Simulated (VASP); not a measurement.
Wanted: the native input for a VASP 6.6.1 run.

```
Task                   : single point
Functional             : r2SCAN
Potentials or basis    : VASP PAW PBE potentials, release 64 (Au, V_sv)
Cutoff                 : 520 eV
k mesh                 : 11 × 11 × 11
Occupations            : fermi-dirac, width 0.05 eV
Spin                   : collinear spin, ferromagnetic start
Starting moments       : [0.0, 2.0] μB
Dipole correction      : no
Further INCAR settings : ALGO = Normal; EDIFF = 1e-06; NBANDS = 23
```

Crystal: VAu.

```
Au V
1.0
     1.44836    0.83621    4.44121
    -1.44836    0.83621    4.44121
     0.00000   -1.67242    4.44121
Au V
1 1
Cartesian
  0.0000 0.0000 0.0000
  0.0000 0.0000 6.6618
```

One way to write it, as run:

POSCAR

```
VAu
1.0
    1.4483571133      0.8362093692      4.4412091806
   -1.4483571133      0.8362093692      4.4412091806
    0.0000000000     -1.6724187385      4.4412091806
Au V
1 1
Direct
    0.0000000000      0.0000000000      0.0000000000
    0.5000000000      0.5000000000      0.5000000000
```

INCAR.step1

```
SYSTEM = VAu
ALGO = Normal
EDIFF = 1E-4
ENCUT = 520
GGA = PE
ISMEAR = -1
ISPIN = 2
LASPH = .TRUE.
LCHARG = .FALSE.
LMAXMIX = 4
LREAL = .FALSE.
LWAVE = .TRUE.
MAGMOM = 0 2
NBANDS = 23
NELM = 150
PREC = Accurate
SIGMA = 0.05
```

INCAR.step2

```
SYSTEM = VAu
ALGO = Normal
EDIFF = 1E-6
ENCUT = 520
ISIF = 2
ISMEAR = -1
ISPIN = 2
ISTART = 1
LASPH = .TRUE.
LCHARG = .FALSE.
LMAXMIX = 4
LMIXTAU = .TRUE.
LORBIT = 11
LREAL = .FALSE.
LWAVE = .FALSE.
MAGMOM = 0 2
METAGGA = R2SCAN
NBANDS = 23
NELM = 150
PREC = Accurate
SIGMA = 0.05
```

KPOINTS

```
k-points
0
G
  11 11 11
  0 0 0
```

Potentials or basis: VASP PAW PBE potentials, release 64 (Au, V_sv).

The run is started by

```sh
$ cat potpaw_PBE.64/Au/POTCAR potpaw_PBE.64/V_sv/POTCAR > POTCAR
$ cp INCAR.step1 INCAR
$ mpirun -np 1 vasp_std > vasp.out
$ cp INCAR.step2 INCAR
$ mpirun -np 1 vasp_std > vasp.out
```

Results of the run:

```yaml
Pressure: -6.4 GPa
Band_gap_on_the_k_mesh: zero (filled and empty bands overlap)
Net_moment: 0.00 μB per cell
Valence_electrons_inside_the_program's_atomic_spheres: Au 9.79; V 11.31
```

Caveat: the stress differs along the axes, from -11 to 2 GPa; the moments typed at the start vanished in this run; the PAW data sets were made with another functional, which shifts forces and pressure a little; spin-orbit coupling is left out, which moves the levels of the heavy elements.

Run time: 10 min on 1 thread of Intel(R) Xeon(R) 6975P-C (Granite Rapids) (shared host), peak memory 0.39 GiB.
